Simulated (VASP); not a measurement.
# C3N4 (P6/mmm) in VASP: a series of runs, part 2 of 2

VASP 6.6.1. The steps go on from the part before.

## 4. Single point, PBE

This run uses another cell than the first one, of 12.04 Å³/atom.

INCAR

```
SYSTEM = C3N4
PREC     = Accurate       ! precision mode
ENCUT    = 520            ! plane-wave cutoff, eV
EDIFF    = 1E-6           ! SCF threshold, eV
ISMEAR   = 0              ! smearing method
SIGMA    = 0.1            ! smearing width, eV
LREAL    = .FALSE.        ! projectors in reciprocal space
LASPH    = .TRUE.         ! aspherical terms in the spheres
NELM     = 100            ! most SCF steps
ALGO     = Normal         ! electronic algorithm
ISIF     = 2              ! what is computed and relaxed
LWAVE    = .FALSE.        ! write WAVECAR
LCHARG   = .FALSE.        ! write CHGCAR
GGA      = PE             ! functional
NBANDS   = 25             ! bands
```

KPOINTS

```
regular mesh
0
G
  6 6 4
  0 0 0
```

POSCAR

```
C3N4
1.0
    4.5773580900      0.0000000000      0.0000000000
   -2.2886790500      3.9641083900      0.0000000000
    0.0000000000      0.0000000000      4.6449020900
C N
3 4
Direct
    0.5000000000      0.0000000000      0.0000000000
    0.0000000000      0.5000000000      0.0000000000
    0.5000000000      0.5000000000      0.0000000000
    0.0000000000      0.0000000000      0.2596834300
    0.0000000000      0.0000000000      0.7403165700
    0.3333333300      0.6666666700      0.5000000000
    0.6666666700      0.3333333300      0.5000000000
```

Run with:

```sh
cat potpaw_PBE.64/C/POTCAR potpaw_PBE.64/N/POTCAR > POTCAR
mpirun -np 1 vasp_std > vasp.out
```

Run time: 29 s. Hardware: 1 thread of AMD EPYC 9R45 (Zen 5), shared host; peak memory 0.17 GiB.

The run converged. Its results:

- Free energy: -25.6392 eV
- Pressure: -29.2 GPa
- Largest force: 0.994 eV/Å
- Band gap on the k mesh: zero (bands 16 and 17 overlap by 0.58 eV)

Forces on the atoms (eV/Å):
```
C    0.000  0.000  0.000
C    0.000  0.000  0.000
C    0.000  0.000  0.000
N    0.000  0.000  0.994
N    0.000  0.000 -0.994
N    0.000  0.000  0.000
N    0.000  0.000  0.000
```

Stress tensor (GPa, compression positive):
```
-29.95   0.00   0.00
  0.00 -29.95   0.00
  0.00   0.00 -27.75
```

Levels at points of the mesh, in eV from the Fermi level:
```csv
k point,band 12,band 13,band 14,band 15,band 16,band 17,band 18,band 19,band 20,band 21
"(0.00, 0.00, 0.00)",-2.90,-1.36,-1.36,-0.40,-0.14,-0.14,0.36,0.36,1.31,1.31
"(0.50, 0.00, 0.00)",-1.98,-1.17,-0.87,-0.73,-0.10,0.37,0.37,0.69,1.57,1.75
"(0.00, 0.00, 0.50)",-2.23,-1.72,-1.72,-1.40,-0.98,0.14,0.58,0.64,1.31,1.31
"(0.50, 0.00, 0.50)",-1.12,-0.73,-0.57,-0.06,-0.03,0.21,0.37,0.55,0.82,1.06
```

Caveat: the cell stands under tension.

## 5. Single point, PBE

This run uses another cell than the first one, of 11.67 Å³/atom.

INCAR

```
SYSTEM = C3N4
PREC = Accurate
ENCUT = 520
EDIFF = 1E-6
ISMEAR = 0
SIGMA = 0.1
LREAL = .FALSE.
LASPH = .TRUE.
NELM = 100
ALGO = Normal
ISIF = 2
LWAVE = .FALSE.
LCHARG = .FALSE.
GGA = PE
NBANDS = 25
```

KPOINTS

```
Automatic mesh
0
G
  6 6 4
  0 0 0
```

POSCAR

```
C3N4
1.0
    3.3732361414      0.0000000021      0.0000000000
   -1.6866180725      2.9213081903      0.0000000000
    0.0000000000      0.0000000000      8.2932280274
C N
3 4
Direct
    0.5000000000      0.0000000000      0.0000000000
    0.0000000000      0.5000000000      0.0000000000
    0.5000000000      0.5000000000      0.0000000000
    0.0000000000      0.0000000000      0.4268817435
    0.0000000000      0.0000000000      0.5731182565
    0.3333333333      0.6666666667      0.5000000000
    0.6666666667      0.3333333333      0.5000000000
```

Run with:

```sh
cat potpaw_PBE.64/C/POTCAR potpaw_PBE.64/N/POTCAR > POTCAR
mpirun -np 1 vasp_std > vasp.out
```

Run time: 29 s. Hardware: 1 thread of AMD EPYC 9R45 (Zen 5), shared host; peak memory 0.17 GiB.

It converged, with:

```
Free energy            : -38.9272 eV
Pressure               : 0.4 GPa
Largest force          : 0.453 eV/Å
Band gap on the k mesh : zero (bands 16 and 17 overlap by 1.39 eV)
```

Forces in eV/Å, atoms in the order of the input:
```
C    0.000  0.000  0.000
C    0.000  0.000  0.000
C    0.000  0.000  0.000
N    0.000  0.000 -0.453
N    0.000  0.000  0.453
N    0.000  0.000  0.000
N    0.000  0.000  0.000
```

Stress tensor (GPa, compression positive):
```
0.04 0.00 0.00
0.00 0.04 0.00
0.00 0.00 1.19
```

Levels at points of the mesh, in eV from the Fermi level:
```
           k point  band 13  band 14  band 15  band 16  band 17  band 18  band 19  band 20  band 21  band 22
(0.00, 0.00, 0.00)    -3.99    -3.99    -1.96    -1.96    -0.98     1.30     2.35     2.35     4.46     4.46
(0.50, 0.00, 0.00)    -2.44    -0.68    -0.42    -0.26     0.64     1.91     2.83     3.08     3.64     3.87
(0.00, 0.00, 0.50)    -3.99    -3.99    -1.96    -1.96    -0.98     1.30     2.35     2.35     4.46     4.46
(0.50, 0.00, 0.50)    -2.43    -0.68    -0.38    -0.28     0.63     1.92     2.83     3.08     3.64     3.86
```

Caveat: the standard files for N, O and F lose accuracy on very short bonds; this functional lacks dispersion, which binds layers or chains, so the pressure and a relaxed spacing across them are unreliable.

## 6. Relaxation of cell and atoms, PBE

This run uses another cell than the first one, of 12.04 Å³/atom.

INCAR

```
SYSTEM = C3N4
ALGO = Normal ; EDIFF = 1E-6
EDIFFG = -0.04 ; ENCUT = 600
GGA = PE ; IBRION = 2
ISIF = 3 ; ISMEAR = 0
LASPH = .TRUE. ; LCHARG = .FALSE.
LREAL = .FALSE. ; LWAVE = .FALSE.
NELM = 100 ; NSW = 90
PREC = Accurate ; SIGMA = 0.1
```

KPOINTS

```
k-points
0
G
  6 6 4
  0 0 0
```

POSCAR

```
C3N4
1.0
    4.5773580900      0.0000000000      0.0000000000
   -2.2886790500      3.9641083900      0.0000000000
    0.0000000000      0.0000000000      4.6449020900
C N
3 4
Direct
    0.5000000000      0.0000000000      0.0000000000
    0.0000000000      0.5000000000      0.0000000000
    0.5000000000      0.5000000000      0.0000000000
    0.0000000000      0.0000000000      0.2596834300
    0.0000000000      0.0000000000      0.7403165700
    0.3333333300      0.6666666700      0.5000000000
    0.6666666700      0.3333333300      0.5000000000
```

Potentials or basis: VASP PAW PBE potentials, release 64 (C, N).

Run with:

```sh
cat potpaw_PBE.64/C/POTCAR potpaw_PBE.64/N/POTCAR > POTCAR
mpirun -np 1 vasp_std > vasp.out
```

It took 16 min on 1 thread of AMD EPYC 9R45 (Zen 5), shared host; peak memory 0.22 GiB.

Results (log left out):

```yaml
Free_energy: -38.5110 eV
Relaxed_volume: 9.00 Å³/atom
Relaxed_cell: a = 3.414 Å, b = 3.414 Å, c = 6.242 Å, α = 90.00°, β = 90.00°, γ = 120.00°
Space_group_after_relaxing_to_0.1_Å: P6/mmm (No. 191)
Pressure_after_relaxing: 0.4 GPa
Largest_force_after_relaxing: 0.033 eV/Å
Band_gap_on_the_k_mesh: zero (bands 16 and 17 overlap by 1.45 eV)
```

Forces on the atoms (eV/Å):
```
C    0.000  0.000  0.000
C    0.000  0.000  0.000
C    0.000  0.000  0.000
N    0.000  0.000  0.033
N    0.000  0.000 -0.033
N    0.000  0.000  0.000
N    0.000  0.000  0.000
```

Stress tensor (GPa, compression positive):
```
0.19 0.00 0.00
0.00 0.19 0.00
0.00 0.00 0.70
```

Final structure:
```cif
data_structure
_symmetry_space_group_name_H-M 'P 1'
_symmetry_Int_Tables_number 1
_cell_length_a 3.4138
_cell_length_b 3.4138
_cell_length_c 6.2416
_cell_angle_alpha 90.000
_cell_angle_beta 90.000
_cell_angle_gamma 120.000
_cell_volume 62.99
loop_
_atom_site_label
_atom_site_type_symbol
_atom_site_fract_x
_atom_site_fract_y
_atom_site_fract_z
_atom_site_occupancy
C1 C 0.50000 0.00000 0.00000 1
C2 C 0.00000 0.50000 0.00000 1
C3 C 0.50000 0.50000 0.00000 1
N1 N 0.00000 0.00000 0.59696 1
N2 N 0.00000 0.00000 0.40304 1
N3 N 0.33333 0.66667 0.50000 1
N4 N 0.66667 0.33333 0.50000 1
```

Levels at points of the mesh, in eV from the Fermi level:
```csv
k point,band 15,band 16,band 17,band 18,band 19,band 20
"(0.00, 0.00, 0.00)",-2.23,-2.23,-1.14,1.12,2.14,2.14
"(0.50, 0.00, 0.00)",-0.61,0.18,0.36,1.52,2.56,2.83
"(0.00, 0.00, 0.50)",-2.25,-2.25,-1.20,1.14,2.19,2.19
"(0.50, 0.00, 0.50)",-0.41,-0.10,0.36,1.79,2.57,3.66
```

Caveat: the volume moved by over 15 % at a fixed basis, so the end points are rough.

## 7. Summary

| task | cell | k mesh | cutoff (eV) | gap on the mesh (eV) | pressure (GPa) | relaxed volume (Å³/atom) | largest force (eV/Å) |
| --- | --- | --- | --- | --- | --- | --- | --- |
| single point | a = 3.364, b = 3.364, c = 8.426 Å, angles 90.0, 90.0, 120.0°, 7 atoms, atomic positions A | 12 × 12 × 6 | 520 | none | 0.3 | - | 0.43 |
| relaxation of cell and atoms | relaxed from a = 3.373, b = 3.373, c = 8.293 Å, angles 90.0, 90.0, 120.0°, 7 atoms, atomic positions B | 12 × 12 × 6 | 600 | none | 0.0 | 11.12 | 0.01 |
| single point | a = 4.577, b = 4.577, c = 4.645 Å, angles 90.0, 90.0, 120.0°, 7 atoms, atomic positions C | 6 × 6 × 4 | 520 | none | -29.2 | - | 0.99 |
| single point | a = 3.373, b = 3.373, c = 8.293 Å, angles 90.0, 90.0, 120.0°, 7 atoms, atomic positions B | 6 × 6 × 4 | 520 | none | 0.4 | - | 0.45 |
| relaxation of cell and atoms | relaxed from a = 4.577, b = 4.577, c = 4.645 Å, angles 90.0, 90.0, 120.0°, 7 atoms, atomic positions C | 6 × 6 × 4 | 600 | none | 0.4 | 9.00 | 0.03 |

Alike in all rows: level PBE; potentials or basis VASP PAW PBE potentials, release 64 (C, N); no spin polarisation; smearing gaussian 0.1 eV.

Caveats: the standard files for N, O and F lose accuracy on very short bonds (at least some runs); this functional lacks dispersion, which binds layers or chains, so the pressure and a relaxed spacing across them are unreliable (at least some runs); the cell stands under tension (at least some runs); the volume moved by over 15 % at a fixed basis, so the end points are rough (at least some runs).

Total energies depend on the potentials used, so only differences within one code and one set of settings carry meaning.
